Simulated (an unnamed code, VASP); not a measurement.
# Ag in VASP and in the unnamed code

```
CELL_PARAMETERS angstrom
0.00000 2.04310 2.04310
2.10439 0.00000 2.04310
2.10439 2.04310 0.00000
ATOMIC_POSITIONS crystal
Ag 0.00000 0.00000 0.00000
```

Change from the starting cell: strain +0.0300 x Voigt [1, 0, 0, 0, 0, 0], atoms carried along.

Alike in both runs: task single point; functional PBE; k mesh 20 × 20 × 20; occupations gaussian, width 0.15 eV; no spin polarisation.

|  | VASP | unnamed code |
| --- | --- | --- |
| version | VASP 6.6.1 | unnamed code |
| potentials or method | VASP PAW PBE potentials, release 64 (Ag) | scalar-relativistic, plane waves, PAW |
| plane-wave cutoff (eV) | 520 | 420 |
| valence electrons in the cell | 11 | 19 |

|  | VASP | unnamed code | unnamed code less VASP |
| --- | --- | --- | --- |
| gap on the k mesh at the Fermi level (eV) | none | none | - |
| pressure (GPa) | 1.3 | 1.5 | +0.14 |
| traceless stress, the component that is largest in VASP (GPa) | -0.81 | -0.81 | -0.006 |

A gap of «none» marks a metal or a gap that the smearing closes. The functional is the same, so the differences come from potentials, cutoffs and numerics. VASP's potentials hold 11 valence electrons a cell and the unnamed code's 19, so a difference there can come from the potentials and not from the codes.

Cost of the runs:

- unnamed code: 8.1 s of wall time on 1 thread of an Arm Neoverse V1, started by `dft run input.yaml --threads 1 --pin off --max-ram 2560MiB --backend cpu --events-out ev --progress --plain --runs-dir out`.

Each run was timed once on a host shared with other jobs, which can slow it. A run may also have computed things that aren't shown. The unnamed code was a development build.
